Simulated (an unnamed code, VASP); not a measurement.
## Two plane-wave programs on In5GaAs6

```xyz
12
Lattice="4.0855 0.0000 0.0000 0.0000 4.0855 0.0000 0.0000 0.0000 17.3332" Properties=species:S:1:pos:R:3 pbc="T T T"
In    2.0427    2.0427    2.8889
In    0.0000    0.0000    5.7777
In    2.0427    2.0427    8.6666
In    0.0000    0.0000   11.5554
In    2.0427    2.0427   14.4443
Ga    0.0000    0.0000    0.0000
As    2.0427    0.0000    4.3333
As    0.0000    2.0427    7.2222
As    2.0427    0.0000   10.1110
As    0.0000    2.0427   12.9999
As    2.0427    0.0000   15.8887
As    0.0000    2.0427    1.4444
```

Alike in both runs: task relaxation of cell and atoms; functional PBE; k mesh 4 × 4 × 1; occupations gaussian, width 0.1 eV; no spin polarisation.

|  | VASP | unnamed code |
| --- | --- | --- |
| version | VASP 6.6.1 | unnamed code |
| potentials or method | VASP PAW PBE potentials, release 64 (In_d, Ga_d, As), cutoff 600 eV | scalar-relativistic, plane waves, PAW |
| valence electrons in the cell | 108 | 168 |

```csv
,VASP,unnamed code,unnamed code less VASP
"gap on the k mesh at the Fermi level, each at its own relaxed structure (eV)",none,none,-
relaxed volume (Å³/atom),28.75,28.76,+0.019
relaxed cell length with the largest relative difference (Å),4.358,4.359,+0.0018
```

A gap of «none» marks a metal or a gap that the smearing closes. VASP's potentials hold 108 valence electrons a cell and the unnamed code's 168, so a difference there can come from the potentials and not from the codes.

The k mesh is coarse, so the values compare programs but aren't converged. Noted on VASP's run: the volume moved by over 15 %.

How long it took:

- unnamed code: 156 s of wall time on 1 thread of an Intel Xeon at 2.5 GHz (Skylake/Cascade Lake), started by `dft run input.yaml --threads 1 --pin off --max-ram 2560MiB --backend cpu --events-out ev --progress --plain --runs-dir out`.

Each run was timed once on a shared host, so it is rough. The unnamed code's time covers its whole relaxation, of 5 steps. The unnamed code was a development build. These times show the scale of the cost.
